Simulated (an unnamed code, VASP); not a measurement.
**CO2: VASP beside the unnamed code**

```
C O
1.0
     2.79040   -2.46189    0.00000
     2.79040    2.46189    0.00000
     0.00000    0.00000    6.48777
C O
2 4
Direct
  0.00000 0.00000 0.00000
  0.50000 0.50000 0.50000
  0.85429 0.14571 0.86084
  0.14571 0.85429 0.13916
  0.64571 0.35429 0.36084
  0.35429 0.64571 0.63916
```

Alike in both runs: task single point; functional PBE; k mesh 6 × 6 × 4; occupations gaussian, width 0.02 eV; no spin polarisation.

|  | VASP | unnamed code |
| --- | --- | --- |
| version | VASP 6.6.1 | unnamed code |
| potentials or method | VASP PAW PBE potentials, release 64 (C, O) | scalar-relativistic, plane waves, PAW |
| plane-wave cutoff (eV) | 520 | 420 |
| valence electrons in the cell | 32 | 32 |

```csv
,VASP,unnamed code,unnamed code less VASP
gap on the k mesh at the Fermi level (eV),6.59,6.61,+0.021
least direct gap on the mesh (eV),6.73,6.75,+0.022
pressure (GPa),8.2,6.5,-1.67
"traceless stress, the component that is largest in VASP (GPa)",-7.29,-5.39,+1.903
rms of the force components (eV/Å),1.083,0.748,-0.3348
```

Atom by atom the forces differ by 0.336 eV/Å (rms over components).

Noted on VASP's run: the standard files for N, O and F lose accuracy on very short bonds.
